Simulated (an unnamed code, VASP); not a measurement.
## Zr3TiC4: VASP beside the unnamed code

```
CELL_PARAMETERS angstrom
0.00062 -0.00078 3.27643
3.26867 -4.61696 0.00176
3.26949 4.61751 -0.00049
ATOMIC_POSITIONS crystal
Zr 0.00000 0.49998 0.50000
Zr 0.49998 0.50001 0.00001
Zr 0.49999 0.00001 0.50001
Ti 0.00000 0.99998 0.00000
C 0.99996 0.75503 0.24496
C 0.50003 0.75971 0.75969
C 0.50006 0.24031 0.24030
C 0.99998 0.24497 0.75502
```

Change from the starting cell: cell x1, atoms moved at random (sigma 0.1 Å) and cell strained at random (1.5 %), then relaxed without symmetry.

Alike in both runs: functional PBE; k mesh 6 × 4 × 4; occupations gaussian, width 0.2 eV; no spin polarisation.

The unnamed code relaxed the structure, and its values are those at the end. VASP's run is a single point on that final structure, the one shown.

|  | VASP | unnamed code |
| --- | --- | --- |
| version | VASP 6.6.1 | unnamed code |
| potentials or method | VASP PAW PBE potentials, release 64 (Zr_sv, Ti_sv, C) | scalar-relativistic, plane waves, PAW |
| plane-wave cutoff (eV) | 520 | 420 |
| valence electrons in the cell | 64 | 64 |

```tsv
	VASP	unnamed code	unnamed code less VASP
gap on the k mesh at the Fermi level (eV)	none	none	-
pressure (GPa)	0.3	0.0	-0.26
rms of the force components (eV/Å)	0.007	0.007	+0.0001
```

A gap of «none» marks a metal or a gap that the smearing closes. The functional is the same, so the differences come from potentials, cutoffs and numerics.

Run times:

- unnamed code: 181 s of wall time on 1 thread of an Intel Xeon at 2.5 GHz (Skylake/Cascade Lake), started by `dft run input.yaml --threads 1 --pin off --max-ram 2560MiB --backend cpu --events-out ev --progress --plain --runs-dir out`.

Each time is that of a single run on a shared host, so it is rough. The unnamed code's time covers its whole relaxation, of 5 steps. The unnamed code was a development build.
